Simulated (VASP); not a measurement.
HfBi3O: single point with PBE

HfBi3O:

```
Hf Bi O
1.0
     6.57489    0.00000    0.00000
    -3.28744    5.69402    0.00000
     0.00000    0.00000    3.84878
Hf Bi O
1 3 1
Direct
  0.00000 0.00000 0.00000
  0.50000 0.00000 0.50000
  0.00000 0.50000 0.50000
  0.50000 0.50000 0.50000
  0.00000 0.00000 0.50000
```

The cell was generated, and may not be a known phase.

```yaml
Program: VASP 6.6.1
Task: single point
Functional: PBE
Potentials_or_basis: VASP PAW PBE potentials, release 64 (Hf_pv, Bi_d, O)
Cutoff: 520 eV
k_mesh: 6 × 6 × 4
Occupations: gaussian, width 0.1 eV
Spin: no spin polarisation
Dipole_correction: no
Further_INCAR_settings: ALGO = Normal; EDIFF = 1e-06; NBANDS = 38
```

```
Pressure               : -0.3 GPa
Band gap on the k mesh : zero (an odd number of electrons rules out a gap without spin polarisation)
```

Stress tensor (GPa, compression positive):
```
-0.09  0.00  0.00
 0.00 -0.09  0.00
 0.00  0.00 -0.68
```

Levels at points of the mesh, in eV from the Fermi level:
```tsv
k point	band 28	band 29	band 30	band 31	band 32	band 33	band 34	band 35
(0.00, 0.00, 0.00)	-1.78	-0.48	0.36	0.89	0.89	1.26	1.26	2.85
(0.50, 0.00, 0.00)	-1.56	-0.52	-0.33	0.20	0.69	1.01	1.75	2.36
(0.00, 0.00, 0.50)	-1.85	-1.85	-1.09	-1.09	1.49	1.99	1.99	2.42
(0.50, 0.00, 0.50)	-2.86	-1.62	-0.30	-0.16	0.18	0.29	0.67	0.72
```

Run time: 2 min on 1 thread of Intel(R) Xeon(R) Platinum 8488C (Sapphire Rapids), with other jobs on the host, peak memory 0.31 GiB.

Caveat: the k points lie up to 0.41 Å⁻¹ apart, too coarse for converged energies and pressures of a metal; spin-orbit coupling is left out, which moves the levels of the heavy elements.
